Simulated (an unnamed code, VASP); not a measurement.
Bi: VASP beside the unnamed code

The input INCAR:

```
SYSTEM = Bi
ALGO = Fast ; EDIFF = 1E-6
EDIFFG = -0.01 ; ENCUT = 600
GGA = PS ; IBRION = 2
ISIF = 3 ; ISMEAR = 0
LASPH = .TRUE. ; LCHARG = .FALSE.
LREAL = .FALSE. ; LWAVE = .FALSE.
NELM = 100 ; NSW = 100
PREC = Accurate ; SIGMA = 0.1
```

File KPOINTS:

```
k-points
0
G
  12 12 8
  0 0 0
```

Contents of POSCAR:

```
Bi
1.0
    5.2931793225      0.0000000000      0.0000000000
   -2.6465896612      4.5840277601      0.0000000000
    0.0000000000      0.0000000000      6.4323450641
Bi
4
Direct
    0.0000000000      0.0000000000      0.2500000000
    0.0000000000      0.0000000000      0.7500000000
    0.3333333333      0.6666666667      0.7500000000
    0.6666666667      0.3333333333      0.2500000000
```

Input for the unnamed code:

```yaml
crystal:
  lattice:
    - [5.2931793225, 0.0, 0.0]
    - [-2.6465896612, 4.5840277601, 0.0]
    - [0.0, 0.0, 6.4323450641]
  atoms:
    - { symbol: Bi, position: [0.0, 0.0, 0.25] }
    - { symbol: Bi, position: [0.0, 0.0, 0.75] }
    - { symbol: Bi, position: [0.3333333333, 0.6666666667, 0.75] }
    - { symbol: Bi, position: [0.6666666667, 0.3333333333, 0.25] }
basis:
  ecutwfc: 420
kpoints:
  mp_grid: { grid: [12, 12, 8] }
hamiltonian:
  xc: pbesol
scf:
  occupations: { method: gaussian, width: 0.1 }
output:
  forces: true
  stress: true
  eigenvalues: true
relax:
  adjacent_minimum: "off"
  f_tol: 0.01
  max_steps: 80
  cell: { stress_tol: 0.05 }
```

Alike in both runs: task relaxation of cell and atoms; functional PBEsol; k mesh 12 × 12 × 8; occupations gaussian, width 0.1 eV; no spin polarisation.

```csv
,VASP,unnamed code
version,VASP 6.6.1,unnamed code
potentials or method,"VASP PAW PBE potentials, release 64 (Bi_d)","scalar-relativistic, plane waves, PAW"
plane-wave cutoff (eV),600,420
valence electrons in the cell,60,60
```

|  | VASP | unnamed code | unnamed code less VASP |
| --- | --- | --- | --- |
| gap on the k mesh at the Fermi level, each at its own relaxed structure (eV) | none | none | - |
| relaxed volume (Å³/atom) | 38.73 | 38.69 | -0.035 |
| relaxed length of the cell vector where the two differ most in proportion (Å) | 6.305 | 6.301 | -0.0044 |

VASP's potentials were made for PBE, not for PBEsol. A gap of «none» marks a metal or a gap that the smearing closes.

Neither program's run includes spin-orbit coupling.
